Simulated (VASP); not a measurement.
# BaMg6Mn (Amm2) in VASP: single point with PBE

Aim: the single point of BaMg6Mn with PBE.

Everything below comes from runs of VASP 6.6.1. Logs are shortened: lines on timing, memory, paths and dates and some standing lists are left out, and cuts for length are marked.

### 1 The cell of the first run

The structure is orthorhombic, space group Amm2 (No. 38). The conventional cell has a = 5.170 Å, b = 6.871 Å, c = 11.842 Å, α = 90.00°, β = 90.00°, γ = 90.00°. Ba (site symmetry mm2) has 10 Mg at 3.35 to 3.50 Å and 2 Mn at 3.39 Å within 4.4 Å. Within 3.9 Å of Mn (site symmetry mm2) lie 10 Mg at 2.97 to 3.87 Å and 2 Ba at 3.39 Å. Mg (site symmetry mm2) has 10 Mg at 3.19 to 3.56 Å and 2 Ba at 3.44 Å within 4.2 Å. Mg (site symmetry m) has 2 Mn at 3.13 Å and 8 Mg at 3.15 to 3.67 Å and 2 Ba at 3.35 to 3.50 Å within 4.1 Å. Mg (site symmetry mm2) has 10 Mg at 3.30 to 3.47 Å and 2 Mn at 3.45 Å within 4.3 Å. Within 3.9 Å of Mg (site symmetry m) lie 2 Mn at 2.97 to 3.87 Å and 8 Mg at 3.06 to 3.81 Å and 2 Ba at 3.42 Å.

### 2 Single point, PBE, collinear spin, ferromagnetic start

Contents of INCAR:

```
ALGO = Normal
EDIFF = 1E-6
ENCUT = 520
GGA = PE
ISIF = 2
ISMEAR = -1
ISPIN = 2
LASPH = T
LCHARG = F
LMAXMIX = 4
LORBIT = 11
LREAL = F
LWAVE = F
MAGMOM = 0 4 0 0 0 0 0 0
NBANDS = 32
NELM = 150
PREC = Accurate
SIGMA = 0.05
```

Contents of KPOINTS:

```
k-points
0
Gamma
  5 5 5
```

Contents of POSCAR:

```
BaMg6Mn
1.0
    5.1698630000      0.0000000000      0.0000000000
    0.0000000000      3.4355635000      5.9211415000
    0.0000000000     -3.4355635000      5.9211415000
Ba Mn Mg
1 1 6
Direct
    0.5000000000      0.6702360000      0.6702360000
    0.0000000000      0.8556590000      0.8556590000
    0.5000000000      0.1612840000      0.1612840000
    0.5000000000      0.6858000000      0.1510480000
    0.5000000000      0.1510480000      0.6858000000
    0.0000000000      0.3339980000      0.3339980000
    0.0000000000      0.8482310000      0.2937450000
    0.0000000000      0.2937450000      0.8482310000
```

Potentials or basis: VASP PAW PBE potentials, release 64 (Ba_sv, Mn_pv, Mg).

Launch:

```
cat potpaw_PBE.64/Ba_sv/POTCAR potpaw_PBE.64/Mn_pv/POTCAR potpaw_PBE.64/Mg/POTCAR > POTCAR
mpirun -np 1 vasp_std > vasp.out
```

OUTCAR:

```text
EDIFF = 1E-6
   ENCUT = 520
   GGA = PE
   ISIF = 2
   ISMEAR = -1
   ISPIN = 2
   LASPH = T
   LORBIT = 11
   LREAL = F
   NELM = 150
   PREC = Accurate

 ion  position               nearest neighbor table
   1  0.500  0.670  0.670-   4 3.35   5 3.35   2 3.39   2 3.39   8 3.42   7 3.42   7 3.42   8 3.42
                             3 3.44   3 3.44   5 3.50   4 3.50
   2  0.000  0.856  0.856-   7 2.97   8 2.97   4 3.13   5 3.13   4 3.13   5 3.13   1 3.39   1 3.39

   3  0.500  0.161  0.161-   7 3.19   8 3.19   7 3.19   8 3.19   4 3.29   5 3.29   6 3.30   6 3.30
                             1 3.44   1 3.44   4 3.56   5 3.56
   4  0.500  0.686  0.151-   2 3.13   2 3.13   7 3.15   7 3.15   5 3.20   3 3.29   6 3.33   6 3.33
                             1 3.35   1 3.50   3 3.56
   5  0.500  0.151  0.686-   2 3.13   2 3.13   8 3.15   8 3.15   4 3.20   3 3.29   6 3.33   6 3.33
                             1 3.35   1 3.50   3 3.56
   6  0.000  0.334  0.334-   3 3.30   3 3.30   5 3.33   4 3.33   4 3.33   5 3.33   7 3.39   8 3.39
                             8 3.47   7 3.47
   7  0.000  0.848  0.294-   2 2.97   8 3.06   4 3.15   4 3.15   3 3.19   3 3.19   6 3.39   1 3.42
                             1 3.42   6 3.47
   8  0.000  0.294  0.848-   2 2.97   7 3.06   5 3.15   5 3.15   3 3.19   3 3.19   6 3.39   1 3.42
                             1 3.42   6 3.47

  LATTYP: Found a base centered orthorhombic cell.
 ALAT       =     6.8711270000
 B/A-ratio  =     1.7234848082
 C/A-ratio  =     0.7524039361

  Lattice vectors:

 A1 = (   0.0000000000,   3.4355635000,  -5.9211415000)
 A2 = (   0.0000000000,   3.4355635000,   5.9211415000)
 A3 = (   5.1698630000,   0.0000000000,   0.0000000000)

Analysis of symmetry for initial positions (statically):
=====================================================================
 Subroutine PRICEL returns:
 Original cell was already a primitive cell.

 Routine SETGRP: Setting up the symmetry group for a
 base centered orthorhombic supercell.

 Subroutine GETGRP returns: Found  4 space group operations
 (whereof  4 operations were pure point group operations)
 out of a pool of  8 trial point group operations.

The static configuration has the point symmetry C_2v.

Analysis of symmetry for dynamics (positions and initial velocities):
=====================================================================
 Subroutine PRICEL returns:
 Original cell was already a primitive cell.

 Routine SETGRP: Setting up the symmetry group for a
 base centered orthorhombic supercell.

 Subroutine GETGRP returns: Found  4 space group operations
 (whereof  4 operations were pure point group operations)
 out of a pool of  8 trial point group operations.

The dynamic configuration has the point symmetry C_2v.

Analysis of structural, dynamic, and magnetic symmetry:
=====================================================================
 Subroutine PRICEL returns:
 Original cell was already a primitive cell.

 Routine SETGRP: Setting up the symmetry group for a
 base centered orthorhombic supercell.

 Subroutine GETGRP returns: Found  4 space group operations
 (whereof  4 operations were pure point group operations)
 out of a pool of  8 trial point group operations.

The overall configuration has the point symmetry C_2v.

 Subroutine INISYM returns: Found  4 space group operations
 (whereof  4 operations are pure point group operations),
 and found     1 'primitive' translations

----------------------------------------------------------------------------------------

                                     Primitive cell

  volume of cell :     210.3354

  direct lattice vectors                    reciprocal lattice vectors
     5.169863000  0.000000000  0.000000000     0.193428723  0.000000000  0.000000000
     0.000000000  3.435563500  5.921141500     0.000000000  0.145536533  0.084443177
     0.000000000 -3.435563500  5.921141500     0.000000000 -0.145536533  0.084443177

  length of vectors
     5.169863000  6.845656523  6.845656523     0.193428723  0.168260312  0.168260312

[... 76 lines left out ...]
   total plane-waves  NPLWV = 116640
   dimension x,y,z NGX =    40 NGY =   54 NGZ =   54
   dimension x,y,z NGXF=    80 NGYF=  108 NGZF=  108
   ions per type =               1   1   6
   NGX,Y,Z   is equivalent  to a cutoff of  12.86, 13.11, 13.11 a.u.
   NGXF,Y,Z  is equivalent  to a cutoff of  25.73, 26.23, 26.23 a.u.
 SYSTEM =  unknown system
   PREC   = accura    normal or accurate (medium, high low for compatibility)
   ISTART =      0    job   : 0-new  1-cont  2-samecut
   ICHARG =      2    charge: 1-file 2-atom 10-const
   ISPIN  =      2    spin polarized calculation?
   LNONCOLLINEAR =      F non collinear calculations
   LSORBIT =      F    spin-orbit coupling
   LASPH  =      T    aspherical Exc in radial PAW
   ENCUT  =  520.0 eV  38.22 Ry    6.18 a.u.   9.61 12.73 12.73*2*pi/ulx,y,z
   NELM   =    150;   NELMIN=  2; NELMDL= -5     # of ELM steps
   EDIFF  = 0.1E-05   stopping-criterion for ELM
   LREAL  =      F    real-space projection
   EDIFFG = 0.1E-04   stopping-criterion for IOM
   NSW    =      0    number of steps for IOM
   IBRION =     -1    ionic relax: 0-MD 1-quasi-New 2-CG
   NFREE  =      0    steps in history (QN), initial steepest desc. (CG)
   ISIF   =      2    stress and relaxation
   ISYM   =      2    0-nonsym 1-usesym 2-fastsym
   POTIM  = 0.5000    time-step for ionic-motion
   TEBEG  =    0.0;   TEEND  =   0.0 temperature during run
   PSTRESS=    0.0 pullay stress
   NELECT =      35.0000    total number of electrons
   NUPDOWN=      -1.0000    fix difference up-down
   EMIN   =  10.00;   EMAX   =-10.00  energy-range for DOS
   EFERMI =   0.00;   METHOD = LEGACY
   ISMEAR =    -1;   SIGMA  =   0.05  broadening in eV -4-tet -1-fermi 0-gaus
   EFERMI_NEDOS =   21; number of points for ismear=-14 and -15
   IALGO  =     38    algorithm
   IMIX   =      4    mixing-type and parameters
     AMIX     =   0.40;   BMIX     =  1.00
     AMIX_MAG =   1.60;   BMIX_MAG =  1.00
  volume/ion in A,a.u.               =      26.29       177.43
  Fermi-wavevector in a.u.,A,eV,Ry     =   0.900451  1.701605 11.031764  0.810812
  Thomas-Fermi vector in A             =   2.023410
   LORBIT       =     11    0 simple, 1 ext, 2 COOP (PROOUT), +10 PAW based schemes
   GGA     = PE    functional components
   LHFCALC =     F    Hartree Fock is set to
   AEXX    =    0.0000 exact exchange contribution
   IVDW    =     0    specifies the selected vdW correction
   LEPSILON=     F    determine dielectric tensor
   LRPA    =     F    only Hartree local field effects (RPA)
 spin polarized calculation
  energy-cutoff  :      520.00
  volume of cell :      210.34
 maximum number of plane-waves:      5692
 NGX is ok and might be reduce to    40

 number of electron      34.9999992 magnetization       4.1851987

 Free energy of the ion-electron system (eV)
  ---------------------------------------------------
  ext. energy  EPLUGINS =         0.00000000
  ---------------------------------------------------
  free energy    TOTEN  =       -18.09368248 eV

  energy without entropy =      -18.04732786  energy(sigma->0) =      -18.07050517

 E-fermi :   2.5689     XC(G=0):  -8.5819

 val. band max:        2.5660799186   @ k =   0.2000  -0.4000   0.4000
 cond. band min:       2.5710299972   @ k =   0.0000   0.4000   0.4000
 fundamental gap:      0.0049500786
 Fermi energy:         2.5689104409

 spin component 1

 k-point     1 :       0.0000    0.0000    0.0000
  band No.  band energies     occupation
      1     -47.7190      1.00000
      2     -47.6753      1.00000
      3     -47.6692      1.00000
      4     -25.1418      1.00000
      5     -10.5657      1.00000
      6     -10.5637      1.00000
[... 757 lines left out ...]
     28       6.0104      0.00000
     29       6.2991      0.00000

 [... further k-points ...]

 spin component 2

 k-point     1 :       0.0000    0.0000    0.0000
  band No.  band energies     occupation
      1     -43.5913      1.00000
      2     -43.5810      1.00000
      3     -43.5554      1.00000
      4     -25.1355      1.00000
      5     -10.5596      1.00000
      6     -10.5551      1.00000
[... 757 lines left out ...]
     28       6.1474      0.00000
     29       6.4884      0.00000

 [... further k-points ...]

 [bands above 29 left out]

------------------------ aborting loop because EDIFF is reached ----------------------------------------

  FORCE on cell =-STRESS in cart. coord.  units (eV):
  Direction    XX          YY          ZZ          XY          YZ          ZX
  --------------------------------------------------------------------------------------
  -------------------------------------------------------------------------------------
  Total        0.0756650      0.0542650      0.1672304      0.0000000      0.0000000      0.0000000
  in kB        0.5763590      0.4133498      1.2738356      0.0000000      0.0000000      0.0000000
  external PRESSURE =       0.7545148 kB  Pullay stress =       0.0000000 kB

 VOLUME and BASIS-vectors are now :
 -----------------------------------------------------------------------------
  energy-cutoff  :      520.00
  volume of cell :      210.34
      direct lattice vectors                 reciprocal lattice vectors
     5.169863000  0.000000000  0.000000000     0.193428723  0.000000000  0.000000000
     0.000000000  3.435563500  5.921141500     0.000000000  0.145536533  0.084443177
     0.000000000 -3.435563500  5.921141500     0.000000000 -0.145536533  0.084443177

 POSITION                                       TOTAL-FORCE (eV/Angst)
 -----------------------------------------------------------------------------------
      2.58493      0.00000      7.93712         0.000000      0.000000     -0.030306
      0.00000      0.00000     10.13296         0.000000      0.000000      0.100280
      2.58493      0.00000      1.90997         0.000000      0.000000      0.040607
      2.58493      1.83717      4.95510         0.000000     -0.002042      0.004765
      2.58493     -1.83717      4.95510         0.000000      0.002042      0.004765
      0.00000      0.00000      3.95530         0.000000      0.000000     -0.006939
      0.00000      1.90497      6.76180         0.000000     -0.000374     -0.056586
      0.00000     -1.90497      6.76180         0.000000      0.000374     -0.056586
 -----------------------------------------------------------------------------------
    total drift:                               -0.000000      0.000000     -0.000111

  FREE ENERGIE OF THE ION-ELECTRON SYSTEM (eV)
  ---------------------------------------------------
  free  energy   TOTEN  =       -18.0936824832 eV

  energy  without entropy=      -18.0473278646  energy(sigma->0) =      -18.07050517

 total charge

# of ion       s       p       d       tot
------------------------------------------
    1        2.046   5.542   0.506   8.095
    2        0.327   6.117   4.909  11.353
    3        0.231   0.110   0.009   0.351
    4        0.226   0.113   0.010   0.349
    5        0.226   0.113   0.010   0.349
    6        0.192   0.100   0.009   0.301
    7        0.232   0.112   0.010   0.355
    8        0.232   0.112   0.010   0.355
--------------------------------------------------
tot          3.712  12.319   5.474  21.505

 magnetization (x)

# of ion       s       p       d       tot
------------------------------------------
    1       -0.001   0.010   0.000   0.010
    2        0.063   0.032   3.846   3.940
    3        0.006   0.005   0.000   0.011
    4       -0.004  -0.005   0.000  -0.009
    5       -0.004  -0.005   0.000  -0.009
    6       -0.003  -0.005   0.000  -0.007
    7       -0.002  -0.004   0.001  -0.005
    8       -0.002  -0.004   0.001  -0.005
--------------------------------------------------
tot          0.053   0.024   3.848   3.925
```

Wall time 9.1 min (1 thread of AMD EPYC 7R13, shared host); peak memory 0.61 GiB.

Results:

| Property | Result |
| --- | --- |
| Free energy | -18.0937 eV |
| Pressure | 0.1 GPa |
| Largest force | 0.100 eV/Å |
| Net moment | 4.19 μB per cell |
| Site moments | Ba +0.01; Mn +3.94; Mg +0.01, -0.01 (each value once) μB |
| Valence electrons inside the program's atomic spheres | Ba 8.10; Mn 11.35; Mg 0.35, 0.30 (each value once) |

Forces in eV/Å, atoms in the order of the input:
```
Ba   0.000  0.000 -0.030
Mn   0.000  0.000  0.100
Mg   0.000  0.000  0.041
Mg   0.000 -0.002  0.005
Mg   0.000  0.002  0.005
Mg   0.000  0.000 -0.007
Mg   0.000  0.000 -0.057
Mg   0.000  0.000 -0.057
```

Levels at points of the mesh, in eV from the Fermi level:
Spin up:
| k point | band 16 | band 17 | band 18 | band 19 | band 20 | band 21 | band 22 | band 23 | band 24 | band 25 |
| --- | --- | --- | --- | --- | --- | --- | --- | --- | --- | --- |
| (0.00, 0.00, 0.00) | -1.91 | -1.22 | -0.81 | -0.68 | -0.59 | 0.39 | 1.28 | 1.33 | 2.48 | 2.52 |
Spin down:
```
           k point  band 11  band 12  band 13  band 14  band 15  band 16  band 17  band 18  band 19  band 20
(0.00, 0.00, 0.00)    -2.33    -1.57    -0.97    -0.75    -0.67    -0.07     0.27     0.66     0.88     0.93
```

Caveat: spin-orbit coupling is left out, which moves the levels of the heavy elements.
